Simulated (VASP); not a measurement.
# ZrO2 (Fm-3m) in VASP: settings compared

ZrO2 is run at these levels: r2SCAN+rVV10, LDA, r2SCAN, r2SCAN50; tasks: single point.

Everything below comes from runs of VASP 6.6.1. Logs are shortened: lines on timing, memory, paths and dates and some standing lists are left out, and cuts for length are marked.

## Step 1: The cell of the first run

It takes space group Fm-3m (No. 225, cubic). The conventional cell has a = 5.090 Å, b = 5.090 Å, c = 5.090 Å, α = 90.00°, β = 90.00°, γ = 90.00°. Within 2.9 Å of Zr (site symmetry m-3m) lie 8 O at 2.20 Å. Within 2.9 Å of O (site symmetry -43m) lie 4 Zr at 2.20 Å and 6 O at 2.55 Å.

## Step 2: Single point, r2SCAN+rVV10

Input file POSCAR:

```
ZrO2
1.0
    0.0000000000      2.5450727050      2.5450727050
    2.5450727050      0.0000000000      2.5450727050
    2.5450727050      2.5450727050      0.0000000000
Zr O
1 2
Direct
    0.0000000000      0.0000000000      0.0000000000
    0.7500000000      0.7500000000      0.7500000000
    0.2500000000      0.2500000000      0.2500000000
```

Input file INCAR.step1:

```
SYSTEM = ZrO2
PREC = Accurate
ENCUT = 660
ISMEAR = 0
SIGMA = 0.01
LREAL = .False.
LASPH = .True.
NELM = 120
NBANDS = 19
GGA = PE
ALGO = Normal
EDIFF = 1E-5
LWAVE = .True.
LCHARG = .False.
GGA_COMPAT = .False.
```

Input file INCAR.step2:

```
SYSTEM = ZrO2
PREC = Accurate
ENCUT = 660
EDIFF = 1E-6
ISMEAR = 0
SIGMA = 0.01
LREAL = .False.
LASPH = .True.
NELM = 120
ALGO = Normal
ISIF = 2
LWAVE = .False.
LCHARG = .True.
METAGGA = R2SCAN
LMIXTAU = .True.
LUSE_VDW = .True.
IVDW_NL = 2
BPARAM = 11.95
CPARAM = 0.0093
LELF = .True.
LVHAR = .True.
NBANDS = 19
ISTART = 1
GGA_COMPAT = .False.
```

Input file KPOINTS:

```
Automatic mesh
0
Gamma
  9 9 9
  0 0 0
```

Potentials or basis: VASP PAW PBE potentials, release 64 (Zr_sv, O).

Command:

```
$ cat potpaw_PBE.64/Zr_sv/POTCAR potpaw_PBE.64/O/POTCAR > POTCAR
$ cp INCAR.step1 INCAR
$ mpirun -np 1 vasp_std > vasp.out
$ cp INCAR.step2 INCAR
$ mpirun -np 1 vasp_std > vasp.out
```

OUTCAR:

```text
SYSTEM = ZrO2
   PREC = Accurate
   ENCUT = 660
   EDIFF = 1E-6
   ISMEAR = 0
   LREAL = .False.
   LASPH = .True.
   NELM = 120
   ISIF = 2
   METAGGA = R2SCAN
   IVDW_NL = 2
   BPARAM = 11.95
   ISTART = 1

 ion  position               nearest neighbor table
   1  0.000  0.000  0.000-   2 2.20   2 2.20   2 2.20   2 2.20   3 2.20   3 2.20   3 2.20   3 2.20

   2  0.750  0.750  0.750-   1 2.20   1 2.20   1 2.20   1 2.20
   3  0.250  0.250  0.250-   1 2.20   1 2.20   1 2.20   1 2.20

  LATTYP: Found a face centered cubic cell.
 ALAT       =     5.0901454100

  Lattice vectors:

 A1 = (   0.0000000000,   2.5450727050,   2.5450727050)
 A2 = (   2.5450727050,   0.0000000000,   2.5450727050)
 A3 = (   2.5450727050,   2.5450727050,   0.0000000000)

Analysis of symmetry for initial positions (statically):
=====================================================================
 Subroutine PRICEL returns:
 Original cell was already a primitive cell.

 Routine SETGRP: Setting up the symmetry group for a
 face centered cubic supercell.

 Subroutine GETGRP returns: Found 48 space group operations
 (whereof 48 operations were pure point group operations)
 out of a pool of 48 trial point group operations.

The static configuration has the point symmetry O_h .

Analysis of symmetry for dynamics (positions and initial velocities):
=====================================================================
 Subroutine PRICEL returns:
 Original cell was already a primitive cell.

 Routine SETGRP: Setting up the symmetry group for a
 face centered cubic supercell.

 Subroutine GETGRP returns: Found 48 space group operations
 (whereof 48 operations were pure point group operations)
 out of a pool of 48 trial point group operations.

The dynamic configuration has the point symmetry O_h .

 Subroutine INISYM returns: Found 48 space group operations
 (whereof 48 operations are pure point group operations),
 and found     1 'primitive' translations

----------------------------------------------------------------------------------------

                                     Primitive cell

  volume of cell :      32.9709

  direct lattice vectors                    reciprocal lattice vectors
     0.000000000  2.545072705  2.545072705    -0.196458042  0.196458042  0.196458042
     2.545072705  0.000000000  2.545072705     0.196458042 -0.196458042  0.196458042
     2.545072705  2.545072705  0.000000000     0.196458042  0.196458042 -0.196458042

  length of vectors
     3.599276337  3.599276337  3.599276337     0.340275310  0.340275310  0.340275310
[... 85 lines left out ...]
   EDIFFG = 0.1E-04   stopping-criterion for IOM
   NSW    =      0    number of steps for IOM
   IBRION =     -1    ionic relax: 0-MD 1-quasi-New 2-CG
   NFREE  =      0    steps in history (QN), initial steepest desc. (CG)
   ISIF   =      2    stress and relaxation
   ISYM   =      2    0-nonsym 1-usesym 2-fastsym
   POTIM  = 0.5000    time-step for ionic-motion
   TEBEG  =    0.0;   TEEND  =   0.0 temperature during run
   PSTRESS=    0.0 pullay stress
   NELECT =      24.0000    total number of electrons
   NUPDOWN=      -1.0000    fix difference up-down
   EMIN   =  10.00;   EMAX   =-10.00  energy-range for DOS
   EFERMI =   0.00;   METHOD = LEGACY
   ISMEAR =     0;   SIGMA  =   0.01  broadening in eV -4-tet -1-fermi 0-gaus
   EFERMI_NEDOS =   21; number of points for ismear=-14 and -15
   IALGO  =     38    algorithm
   IMIX   =      4    mixing-type and parameters
     AMIX     =   0.40;   BMIX     =  1.00
     AMIX_MAG =   1.60;   BMIX_MAG =  1.00
  volume/ion in A,a.u.               =      10.99        74.17
  Fermi-wavevector in a.u.,A,eV,Ry     =   1.472657  2.782919 29.507224  2.168720
  Thomas-Fermi vector in A             =   2.587645
   LORBIT       =      0    0 simple, 1 ext, 2 COOP (PROOUT), +10 PAW based schemes
   METAGGA = R2SCAN    functional components
   LHFCALC =     F    Hartree Fock is set to
   AEXX    =    0.0000 exact exchange contribution
   IVDW_NL    =     2    kernel type
   BPARAM     =11.9500
   IVDW    =     0    specifies the selected vdW correction
   LEPSILON=     F    determine dielectric tensor
   LRPA    =     F    only Hartree local field effects (RPA)
 non-spin polarized calculation
 Gauss-broadening in eV      SIGMA  =   0.01
  energy-cutoff  :      660.00
  volume of cell :       32.97
 maximum number of plane-waves:      1299
 NGX is ok and might be reduce to    30
   NGX = 15   NGY = 15   NGZ = 15

 number of electron      23.9999995 magnetization

 Free energy of the ion-electron system (eV)
  ---------------------------------------------------
  ext. energy  EPLUGINS =         0.00000000
  ---------------------------------------------------
  free energy    TOTEN  =       -45.34501132 eV

  energy without entropy =      -45.34501132  energy(sigma->0) =      -45.34501132

 E-fermi :   6.9557     XC(G=0): -12.5907

 val. band max:        6.8474341832   @ k =  -0.4444   0.4444   0.0000
 cond. band min:      10.7610234423   @ k =   0.0000   0.0000   0.0000
 fundamental gap:      3.9135892591
 Fermi energy:         6.9556740059

 k-point     1 :       0.0000    0.0000    0.0000
  band No.  band energies     occupation
      1     -42.6621      2.00000
      2     -19.7602      2.00000
      3     -19.7602      2.00000
      4     -19.7602      2.00000
      5     -12.2977      2.00000
      6      -9.7603      2.00000
[... 505 lines left out ...]
      6     -10.2091      2.00000
[... 11 lines left out ...]
     18      19.6785      0.00000
     19      22.4815      0.00000

 [... further k-points ...]

------------------------ aborting loop because EDIFF is reached ----------------------------------------

  FORCE on cell =-STRESS in cart. coord.  units (eV):
  Direction    XX          YY          ZZ          XY          YZ          ZX
  --------------------------------------------------------------------------------------
  -------------------------------------------------------------------------------------
  Total       -0.3195947     -0.3195947     -0.3195947      0.0000000      0.0000000     -0.0000000
  in kB      -15.5302924    -15.5302924    -15.5302924      0.0000000      0.0000000     -0.0000000
  external PRESSURE =     -15.5302924 kB  Pullay stress =       0.0000000 kB

 VOLUME and BASIS-vectors are now :
 -----------------------------------------------------------------------------
  energy-cutoff  :      660.00
  volume of cell :       32.97
      direct lattice vectors                 reciprocal lattice vectors
     0.000000000  2.545072705  2.545072705    -0.196458042  0.196458042  0.196458042
     2.545072705  0.000000000  2.545072705     0.196458042 -0.196458042  0.196458042
     2.545072705  2.545072705  0.000000000     0.196458042  0.196458042 -0.196458042

 POSITION                                       TOTAL-FORCE (eV/Angst)
 -----------------------------------------------------------------------------------
      0.00000      0.00000      0.00000         0.000000     -0.000000      0.000000
      3.81761      3.81761      3.81761        -0.000000      0.000000      0.000000
      1.27254      1.27254      1.27254         0.000000     -0.000000     -0.000000
 -----------------------------------------------------------------------------------
    total drift:                                0.000000     -0.000000      0.000000

  FREE ENERGIE OF THE ION-ELECTRON SYSTEM (eV)
  ---------------------------------------------------
  free  energy   TOTEN  =       -45.3450113231 eV

  energy  without entropy=      -45.3450113231  energy(sigma->0) =      -45.34501132
```

OUTCAR.step1:

```text
SYSTEM = ZrO2
   PREC = Accurate
   ENCUT = 660
   ISMEAR = 0
   LREAL = .False.
   LASPH = .True.
   NELM = 120
[... 753 lines left out ...]
      0.00000      0.00000      0.00000        -0.000000     -0.000000     -0.000000
      3.81761      3.81761      3.81761        -0.000000     -0.000000     -0.000000
      1.27254      1.27254      1.27254         0.000000      0.000000      0.000000
 -----------------------------------------------------------------------------------
    total drift:                                0.000000     -0.000000      0.000000

  FREE ENERGIE OF THE ION-ELECTRON SYSTEM (eV)
  ---------------------------------------------------
  free  energy   TOTEN  =       -28.5709493316 eV

  energy  without entropy=      -28.5709493316  energy(sigma->0) =      -28.57094933
```

OSZICAR.step1:

```text
N       E                     dE             d eps       ncg     rms          rms(c)
DAV:   1     0.215167791317E+03    0.21517E+03   -0.16483E+04  1330   0.157E+03
DAV:   2    -0.235066179112E+02   -0.23867E+03   -0.23139E+03  1610   0.380E+02
DAV:   3    -0.345728043412E+02   -0.11066E+02   -0.10997E+02  1906   0.781E+01
DAV:   4    -0.349053275303E+02   -0.33252E+00   -0.33150E+00  1833   0.102E+01
DAV:   5    -0.349092505239E+02   -0.39230E-02   -0.39227E-02  1640   0.114E+00    0.242E+01
DAV:   6    -0.286654954835E+02    0.62438E+01   -0.23159E+01  1412   0.396E+01    0.838E+00
DAV:   7    -0.286022959982E+02    0.63199E-01   -0.99352E-01  1605   0.781E+00    0.677E+00
DAV:   8    -0.285899185732E+02    0.12377E-01   -0.37055E-01  1465   0.569E+00    0.294E+00
DAV:   9    -0.285698285143E+02    0.20090E-01   -0.58438E-02  1477   0.217E+00    0.343E-01
DAV:  10    -0.285711659402E+02   -0.13374E-02   -0.65290E-03  1557   0.762E-01    0.369E-01
DAV:  11    -0.285709209010E+02    0.24504E-03   -0.90612E-04  1456   0.307E-01    0.472E-02
DAV:  12    -0.285709603965E+02   -0.39495E-04   -0.92579E-05  1509   0.743E-02    0.641E-02
DAV:  13    -0.285709482178E+02    0.12179E-04   -0.42004E-05  1306   0.533E-02    0.663E-03
DAV:  14    -0.285709493316E+02   -0.11138E-05   -0.46178E-06   842   0.220E-02
   1 F= -.28570949E+02 E0= -.28570949E+02  d E =-.226185E-69
```

It took 3.7 min on 1 thread of Intel Xeon 8259CL, shared host; peak memory 0.3 GiB.

Results:

```
Free energy            : -45.3450 eV
Pressure               : -1.6 GPa
Band gap on the k mesh : 3.91 eV (least direct gap 4.40 eV)
```

Levels at points of the mesh, in eV from the valence-band top:
```
           k point  band 8  band 9  band 10  band 11  band 12  band 13  band 14  band 15  band 16  band 17
(0.00, 0.00, 0.00)   -5.27   -5.27    -0.50    -0.50    -0.50     3.91     3.91     7.12    10.04    10.04
```

Caveat: the PAW data sets were made with another functional, which shifts forces and pressure a little; an odd mesh through Γ misses points on the zone boundary, where band edges can lie.

[end of part 1 of 2]
